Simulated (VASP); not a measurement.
A run of VASP 6.6.1 is set up as follows.

INCAR

```
PREC = Accurate
ENCUT = 500
EDIFF = 1E-6
ISMEAR = -1
SIGMA = 0.0165
LREAL = F
LASPH = T
NELM = 120
ALGO = Normal
ISIF = 2
LWAVE = F
LCHARG = F
GGA = PE
NBANDS = 29
GGA_COMPAT = F
```

KPOINTS

```
Automatic mesh
0
Gamma
  9 9 5
```

The input POSCAR:

```
NaBPt
1.0
    3.8759930000      0.0000000000      0.0000000000
    0.0000000000      3.8759930000      0.0000000000
    0.0000000000      0.0000000000      6.9133040000
Na B Pt
2 2 2
Direct
    0.2500000000      0.2500000000      0.6180000000
    0.7500000000      0.7500000000      0.3820000000
    0.2500000000      0.2500000000      0.2170000000
    0.7500000000      0.7500000000      0.7830000000
    0.7500000000      0.2500000000      0.0000000000
    0.2500000000      0.7500000000      0.0000000000
```

Potentials or basis: VASP PAW PBE potentials, release 64 (Na_pv, B, Pt).

Run with:

```sh
$ cat potpaw_PBE.64/Na_pv/POTCAR potpaw_PBE.64/B/POTCAR potpaw_PBE.64/Pt/POTCAR > POTCAR
$ mpirun -np 1 vasp_std > vasp.out
```

Task: Estimate the largest force.

Result: 3.171 eV/Å.

Task: Predict the band gap on the k mesh.

Result: Zero (bands 20 and 21 overlap by 1.23 eV).

Task: Predict the pressure.

Result: -11.8 GPa.

Stress tensor (GPa, compression positive):
```
 -9.28   0.00   0.00
  0.00  -9.28   0.00
  0.00   0.00 -16.95
```

Caveat: the stress differs along the axes, from -17 to -9 GPa; spin-orbit coupling is left out, which moves the levels of the heavy elements; forces of over 1 eV/Å act on the atoms, so gaps and moduli don't describe the material at rest.

Cost: the PBE single point behind this (6 atoms in its input) took 70 s of wall time on one MPI rank of Intel Xeon (Emerald Rapids). The host was shared, so the time is rough.
